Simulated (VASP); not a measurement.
Input of a VASP 6.6.1 run:

Contents of INCAR:

```
SYSTEM = Ca7S8
  ALGO = Normal
  EDIFF = 1E-6
  ENCUT = 400
  GGA = PS
  GGA_COMPAT = .False.
  ISIF = 2
  ISMEAR = 0
  LASPH = .True.
  LCHARG = .False.
  LREAL = .False.
  LWAVE = .False.
  NBANDS = 72
  NELECT = 120.0
  NELM = 120
  PREC = Accurate
  SIGMA = 0.05
```

File KPOINTS:

```
k-points
0
Gamma
  4 4 4
  0 0 0
```

POSCAR

```
Ca7S8
1.0
    0.0000000000      5.6343722939     -5.6343722939
    5.6343722939      5.6343722939      0.0000000000
    5.6343722939      0.0000000000     -5.6343722939
Ca S
7 8
Direct
    0.0000000000      0.2499999870      0.4999999739
    0.5299260227     -0.0122971107      0.4946681466
    0.4700739252      0.5122970847      0.5053318012
   -0.0053318273     -0.0122971107      1.0299259966
    0.0053318273      0.5122970847      0.9700738991
    0.4999998852     -0.0224027617      1.0000000366
    0.4999999739      0.5224028244      0.9999999478
    0.2504215069      0.7499999609      0.2495784671
    0.3071167310      0.2499999870      0.1928832429
    0.7609506040      0.7192632628      0.2609506300
    0.7609506927      0.2588354876      0.2609505413
    0.2390494326      0.7807367477      0.7390494065
    0.2390494326      0.2411644863      0.7390494065
    0.7495783522      0.7500000496      0.7504215695
    0.6928831281      0.2500000757      0.8071167936
```

Potentials or basis: VASP PAW PBE potentials, release 64 (Ca_sv, S).

Launch:

```sh
$ cat potpaw_PBE.64/Ca_sv/POTCAR potpaw_PBE.64/S/POTCAR > POTCAR
$ mpirun -np 1 vasp_std > vasp.out
```

(1) What does it give for the largest force?

Results:

(1) 0.043 eV/Å.

Caveat: the cell carries a net charge on a neutralising background, which shifts energy and pressure; the PAW data sets were made with another functional, which shifts forces and pressure a little.

Run time: the PBEsol single point behind this (15 atoms in its input) took 9.5 min (wall time) on one MPI rank of virtual AMD Turin. The host was shared, so the time is rough.
